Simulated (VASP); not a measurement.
Wanted: the native input for a VASP 6.6.1 run.

| Item | Value |
| --- | --- |
| Task | single point |
| Functional | PBE |
| Potentials or basis | VASP PAW PBE potentials, release 64 (Tl_d, S) |
| Cutoff | 520 eV |
| k mesh | 6 × 6 × 1 |
| Occupations | gaussian, width 0.02 eV |
| Spin | no spin polarisation |
| Dipole correction | yes |
| Further INCAR settings | ALGO = Normal; EDIFF = 1e-06; NBANDS = 23 |

The structure of Tl2S lies in POSCAR:

```
Tl2S
1.0
    5.5340932317      0.0000002582      0.0000000000
   -2.7670468394      4.7926651965      0.0000000000
    0.0000000000      0.0000000000     23.8000000000
Tl S
2 1
Direct
    0.3333333333      0.6666666667      0.2941176471
    0.6666666667      0.3333333333      0.2941176471
    0.0000000000      0.0000000000      0.2941176471
```

These files were run (other wordings do the same):

INCAR

```
SYSTEM = Tl2S
PREC = Accurate
ENCUT = 520
EDIFF = 1E-6
ISMEAR = 0
SIGMA = 0.02
LREAL = .False.
LASPH = .True.
NELM = 100
ALGO = Normal
ISIF = 2
LWAVE = .False.
LCHARG = .False.
LDIPOL = .True.
IDIPOL = 3
DIPOL = 0.5 0.5 0.294
GGA = PE
NBANDS = 23
```

KPOINTS

```
Automatic mesh
0
Gamma
  6 6 1
  0 0 0
```

Potentials or basis: VASP PAW PBE potentials, release 64 (Tl_d, S).

The run is started by

```bash
$ cat potpaw_PBE.64/Tl_d/POTCAR potpaw_PBE.64/S/POTCAR > POTCAR
$ mpirun -np 1 vasp_std > vasp.out
```

It gave:

```yaml
Band_gap_on_the_k_mesh: 0.50 eV, indirect (least direct gap 1.00 eV)
```

Caveat: spin-orbit coupling is left out, which moves the levels of the heavy elements.

Run time: 3.2 min on 1 thread of Intel Xeon 6975P-C (shared host), peak memory 0.69 GiB.
